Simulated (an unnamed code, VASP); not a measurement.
# Two plane-wave programs on Ta3H

```
CELL_PARAMETERS angstrom
4.60022 0.00000 0.00000
-2.30011 3.98391 0.00000
0.00000 0.00000 22.40177
ATOMIC_POSITIONS crystal
Ta 0.66667 0.33333 0.17856
Ta 0.33333 0.66667 0.22047
Ta 0.00000 0.00000 0.26239
Ta 0.66667 0.33333 0.30168
Ta 0.33333 0.66667 0.33854
Ta 0.00000 0.00000 0.37505
H 0.25182 0.66667 0.50897
H 0.41485 0.66667 0.50897
```

Alike in both runs: task single point; functional LDA; k mesh 6 × 6 × 1; occupations gaussian, width 0.1 eV; no spin polarisation.

|  | VASP | unnamed code |
| --- | --- | --- |
| version | VASP 6.6.1 | unnamed code |
| potentials or method | VASP PAW LDA potentials, release 64 (Ta_pv, H), cutoff 520 eV | scalar-relativistic, plane waves, PAW |
| valence electrons in the cell | 68 | 80 |

|  | VASP | unnamed code | unnamed code less VASP |
| --- | --- | --- | --- |
| gap on the k mesh at the Fermi level (eV) | none | none | - |
| rms of the force components (eV/Å) | 0.618 | 0.617 | -0.0014 |

LDA's correlation is that of Perdew and Zunger in VASP and of Perdew and Wang (1992) in the unnamed code. Atom by atom the forces differ by 0.026 eV/Å (rms over components). A gap of «none» marks a metal or a gap that the smearing closes. VASP's potentials hold 68 valence electrons a cell and the unnamed code's 80, so a difference there can come from the potentials and not from the codes. The unnamed code's warnings: vacuum below fermi.

Spin-orbit coupling is off throughout.

Cost of the runs:

- unnamed code: 38 s of wall time on 1 thread of an Arm Neoverse V2, started by `dft run input.yaml --threads 1 --pin off --max-ram 3072MiB --backend cpu --events-out ev --progress --plain --runs-dir out`.

Each run was timed once on a host shared with other jobs, which can slow it. A run may also have computed things that aren't shown. The unnamed code was a development build.
